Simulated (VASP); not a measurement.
Write the native input for VASP 6.6.1 that does the following.

```yaml
Task: relaxation of cell and atoms
Functional: PBE
Potentials_or_basis: VASP PAW PBE potentials, release 64 (Hf_pv, B)
Cutoff: 600 eV
k_mesh: 12 × 12 × 12
Occupations: gaussian, width 0.1 eV
Spin: no spin polarisation
Dipole_correction: no
Further_INCAR_settings: ALGO = Normal; EDIFF = 1e-07; IBRION = 2; EDIFFG = -0.01; NSW = 100; ISIF = 3
```

The structure of HfB4 lies in POSCAR:

```
HfB4
1.0
    1.8981141024      1.0958766880      4.6363236962
   -1.8981141024      1.0958766880      4.6363236962
    0.0000000000     -2.1917533759      4.6363236962
Hf B
1 4
Direct
    0.5000000000      0.5000000000      0.5000000000
    0.6828346794      0.6828346794      0.6828346794
    0.3171653206      0.3171653206      0.3171653206
    0.7990660109      0.7990660109      0.7990660109
    0.2009339891      0.2009339891      0.2009339891
```

The cell was generated, and may not be a known phase.

The input as run:

INCAR

```
SYSTEM = HfB4
ALGO = Normal
EDIFF = 1E-7
EDIFFG = -0.01
ENCUT = 600
GGA = PE
IBRION = 2
ISIF = 3
ISMEAR = 0
LASPH = .True.
LCHARG = .False.
LREAL = .False.
LWAVE = .False.
NELM = 60
NSW = 100
PREC = Accurate
SIGMA = 0.1
```

KPOINTS

```
k-points
0
Gamma
  12 12 12
  0 0 0
```

Potentials or basis: VASP PAW PBE potentials, release 64 (Hf_pv, B).

Launch:

```bash
$ cat potpaw_PBE.64/Hf_pv/POTCAR potpaw_PBE.64/B/POTCAR > POTCAR
$ mpirun -np 1 vasp_std > vasp.out
```

Results of the run:

- Relaxed volume: 11.55 Å³/atom
- Relaxed cell: a = 5.132 Å, b = 5.132 Å, c = 5.132 Å, α = 43.34°, β = 43.34°, γ = 43.34°
- Space group after relaxing (to 0.1 Å): R-3m (No. 166)
- Energy gained by relaxing: 0.1 meV/atom
- Ionic steps: 5
- Pressure after relaxing: 0.1 GPa
- Largest force after relaxing: 0.008 eV/Å
- Band gap on the k mesh: zero (bands 11 and 12 overlap by 0.48 eV)

Caveat: spin-orbit coupling is left out, which moves the levels of the heavy elements.

Run time: 28 min on 1 thread of Intel Xeon 8259CL, with other jobs on the host, peak memory 0.42 GiB.
